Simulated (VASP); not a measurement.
Set up this calculation in VASP 6.6.1, as the native input.

```
Task                   : single point
Functional             : r2SCAN
Potentials or basis    : VASP PAW PBE potentials, release 64 (Al, Cu)
Cutoff                 : 520 eV
k mesh                 : 16 × 16 × 6
Occupations            : tetrahedron
Spin                   : no spin polarisation
Dipole correction      : no
Further INCAR settings : ALGO = Normal; EDIFF = 1e-07; NBANDS = 18
```

Al3Cu:

```
CELL_PARAMETERS angstrom
2.77841 0.00000 0.00000
0.00000 2.77841 0.00000
0.00000 0.00000 7.51340
ATOMIC_POSITIONS crystal
Al 0.00000 0.00000 0.50000
Al 0.50000 0.50000 0.22612
Al 0.50000 0.50000 0.77388
Cu 0.00000 0.00000 0.00000
```

The input as run:

POSCAR

```
Al3Cu
1.0
    2.7784054294      0.0000000000      0.0000000000
    0.0000000000      2.7784054294      0.0000000000
    0.0000000000      0.0000000000      7.5134034100
Al Cu
3 1
Direct
    0.0000000000      0.0000000000      0.5000000000
    0.5000000000      0.5000000000      0.2261155100
    0.5000000000      0.5000000000      0.7738844900
    0.0000000000      0.0000000000      0.0000000000
```

INCAR.step1

```
  PREC = Accurate
  ENCUT = 520
  ISMEAR = -5
  SIGMA = 0.1
  LREAL = False
  LASPH = True
  NELM = 80
  NBANDS = 18
  GGA = PE
  ALGO = Normal
  EDIFF = 1E-4
  LWAVE = True
  LCHARG = False
```

INCAR.step2

```
  PREC = Accurate
  ENCUT = 520
  EDIFF = 1E-7
  ISMEAR = -5
  SIGMA = 0.1
  LREAL = False
  LASPH = True
  NELM = 80
  ALGO = Normal
  ISIF = 2
  LWAVE = False
  LCHARG = False
  METAGGA = R2SCAN
  LMIXTAU = True
  NBANDS = 18
  ISTART = 1
```

KPOINTS

```
Automatic mesh
0
Gamma
  16 16 6
```

Potentials or basis: VASP PAW PBE potentials, release 64 (Al, Cu).

Run with:

```sh
$ cat potpaw_PBE.64/Al/POTCAR potpaw_PBE.64/Cu/POTCAR > POTCAR
$ cp INCAR.step1 INCAR
$ mpirun -np 1 vasp_std > vasp.out
$ cp INCAR.step2 INCAR
$ mpirun -np 1 vasp_std > vasp.out
```

It gave:

* Pressure: 0.3 GPa
* Largest force: 0.116 eV/Å
* Band gap on the k mesh: zero (bands 10 and 11 overlap by 6.63 eV)

Caveat: the PAW data sets were made with another functional, which shifts forces and pressure a little; tetrahedron occupations give inexact forces and stress in metals.

Run time: 6.9 min on 1 thread of Intel(R) Xeon(R) Platinum 8375C CPU @ 2.90GHz (Ice Lake), on a shared host, peak memory 0.31 GiB.
